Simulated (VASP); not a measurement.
Crystal: MoW2C4.

```
Mo W C
1.0
     3.29954   -3.58106    0.00000
     3.29954    3.58106    0.00000
     0.00000    0.00000    4.51127
Mo W C
1 2 4
Direct
  0.50000 0.50000 0.00000
  0.16159 0.16159 0.00000
  0.83841 0.83841 0.00000
  0.72905 0.72905 0.50000
  0.27095 0.27095 0.50000
  0.21721 0.78279 0.00000
  0.78279 0.21721 0.00000
```

The cell was generated, and may not be a known phase.

| Property | Result |
| --- | --- |
| Program | VASP 6.6.1 |
| Task | relaxation of cell and atoms |
| Functional | PBE |
| Potentials or basis | VASP PAW PBE potentials, release 64 (Mo_sv, W_sv, C) |
| Cutoff | 600 eV |
| k mesh | 4 × 4 × 4 |
| Occupations | gaussian, width 0.2 eV |
| Spin | no spin polarisation |

At the start: pressure 24.3 GPa; volume 15.23 Å³/atom.

Task: Where does the relaxation end?

Result: Over 22 steps the energy falls by 1967.3 meV/atom and the volume is 13.28 Å³/atom (-12.8 %); space group Cmmm (No. 65, to 0.1 Å) before and after.

The path:
| step | energy change (eV) | largest force (eV/Å) | pressure (GPa) | volume (Å³) |
| --- | --- | --- | --- | --- |
| 1 | 0.0000 | 10.6198 | 24.30 | 106.61 |
| 2 | 1.3361 | 7.5923 | 0.03 | 136.64 |
| 3 | -3.9342 | 8.0403 | -11.82 | 119.41 |
| 4 | -3.9920 | 7.9404 | -11.24 | 118.64 |
| 5 | -8.3663 | 7.2989 | -7.18 | 109.22 |
| 6 | -8.6528 | 6.1961 | -12.20 | 111.61 |
| 7 | -11.2056 | 8.2437 | 9.62 | 94.80 |
| 8 | -11.8979 | 2.5353 | -3.94 | 99.30 |
| 9 | -11.9094 | 2.4297 | -2.94 | 98.83 |
| 10 | -12.9343 | 3.1442 | 7.33 | 92.19 |
| 11 | -13.0553 | 3.8879 | 13.69 | 89.45 |
| 12 | -13.5745 | 1.2490 | 6.95 | 90.02 |
| 13 | -13.6175 | 0.4839 | 4.95 | 90.22 |
| 14 | -13.6939 | 0.3884 | 2.07 | 91.45 |
| 15 | -13.7427 | 0.2905 | -3.03 | 93.89 |
| 16 | -13.7437 | 0.2660 | -2.41 | 93.57 |
| 17 | -13.7630 | 0.2831 | -0.36 | 93.06 |
| 18 | -13.7644 | 0.2873 | 0.38 | 92.88 |
| 19 | -13.7680 | 0.2002 | 0.11 | 92.96 |
| 20 | -13.7704 | 0.1293 | -0.38 | 93.12 |
| 21 | -13.7704 | 0.1134 | -0.33 | 93.10 |
| 22 | -13.7713 | 0.0259 | 0.09 | 92.96 |

Final structure:
```
Mo W C
1.0
     4.28549   -3.55818    0.00000
     4.28549    3.55818    0.00000
     0.00000    0.00000    3.04802
Mo W C
1 2 4
Direct
  0.50000 0.50000 0.00000
  0.16568 0.16568 0.00000
  0.83432 0.83432 0.00000
  0.67733 0.67733 0.50000
  0.32267 0.32267 0.50000
  0.19466 0.80534 0.00000
  0.80534 0.19466 0.00000
```

Caveat: a cell axis changed by over 15 % at a fixed basis, so the end point is rough.

The PBE cell relaxation behind this (7 atoms in its input) took 36 min (wall time) on one MPI rank of virtual AMD Turin. The command was `mpirun -np 1 vasp_std > vasp.out`. The host was shared with other jobs, which can slow a run.
